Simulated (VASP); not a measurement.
Here is a VASP 6.6.1 calculation.

File INCAR:

```
SYSTEM = Ni
PREC     = Accurate       ! precision mode
ENCUT    = 600            ! plane-wave cutoff, eV
EDIFF    = 1E-6           ! SCF threshold, eV
ISMEAR   = 0              ! smearing method
SIGMA    = 0.3            ! smearing width, eV
LREAL    = .FALSE.        ! projectors in reciprocal space
LASPH    = .TRUE.         ! aspherical terms in the spheres
NELM     = 120            ! most SCF steps
ALGO     = Normal         ! electronic algorithm
ISIF     = 2              ! what is computed and relaxed
LWAVE    = .FALSE.        ! write WAVECAR
LCHARG   = .FALSE.        ! write CHGCAR
GGA      = CA             ! functional
NBANDS   = 11             ! bands
GGA_COMPAT= .FALSE.
```

Contents of KPOINTS:

```
regular mesh
0
G
  16 16 16
  0 0 0
```

File POSCAR:

```
Ni
1.0
    0.0000000000      1.7104399105      1.7104399105
    1.7104399105      0.0000000000      1.7104399105
    1.7104399105      1.7104399105      0.0000000000
Ni
1
Direct
    0.0000000000      0.0000000000      0.0000000000
```

Potentials or basis: VASP PAW LDA potentials, release 64 (Ni).

Launch:

```sh
$ cat potpaw_LDA.64/Ni/POTCAR > POTCAR
$ mpirun -np 1 vasp_std > vasp.out
```

(1) Estimate the band gap on the k mesh.

(2) What does it give for the pressure?

Answers

(1) zero (bands 5 and 6 overlap by 1.09 eV).

(2) 0.1 GPa.

Caveat: so wide a smearing shifts energies and pressures; the run has no spin polarisation.

Timing: the LDA single point behind this needed 14 s on one MPI rank of Intel Xeon 8481C. The host was shared with other jobs.
